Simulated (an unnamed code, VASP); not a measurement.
# Two plane-wave programs on Mg5Te2

```
Mg Te
1.0
     6.00215    0.00000    0.00000
    -3.00107    5.19801    0.00000
     0.00000    0.00000    5.97304
Mg Te
5 2
Direct
  0.33333 0.66667 0.50000
  0.66667 0.33333 0.50000
  0.50000 0.00000 0.00000
  0.00000 0.50000 0.00000
  0.50000 0.50000 0.00000
  0.00000 0.00000 0.50000
  0.00000 0.00000 0.00000
```

Alike in both runs: functional PBE; k mesh 6 × 6 × 4; occupations gaussian, width 0.1 eV; no spin polarisation.

The unnamed code relaxed the structure, and its values are those at the end. VASP's run is a single point on that final structure, the one shown.

|  | VASP | unnamed code |
| --- | --- | --- |
| version | VASP 6.6.1 | unnamed code |
| potentials or method | VASP PAW PBE potentials, release 64 (Mg, Te) | scalar-relativistic, plane waves, PAW |
| plane-wave cutoff (eV) | 520 | 420 |
| valence electrons in the cell | 22 | 82 |

```csv
,VASP,unnamed code,unnamed code less VASP
gap on the k mesh at the Fermi level (eV),none,none,-
pressure (GPa),0.0,0.0,+0.07
```

A gap of «none» marks a metal or a gap that the smearing closes. VASP's potentials hold 22 valence electrons a cell and the unnamed code's 82, so a difference there can come from the potentials and not from the codes.

Spin-orbit coupling is off throughout.

How long it took:

|  | unnamed code | VASP |
| --- | --- | --- |
| wall time | 14 s | not given |
| run on | 1 thread | 1 core |
| processor | AMD EPYC 9R45 (Zen 5) | Intel Xeon Platinum 8488C (Sapphire Rapids) |
| launch command | `dft run input.yaml --threads 1 --pin off --max-ram 2560MiB --backend cpu --events-out ev --progress --plain --runs-dir out` | `mpirun -np 1 vasp_std > vasp.out` |

Each time is that of a single run on a shared host, so it is rough. The unnamed code's time covers its whole relaxation, of 5 steps. The unnamed code was a development build.
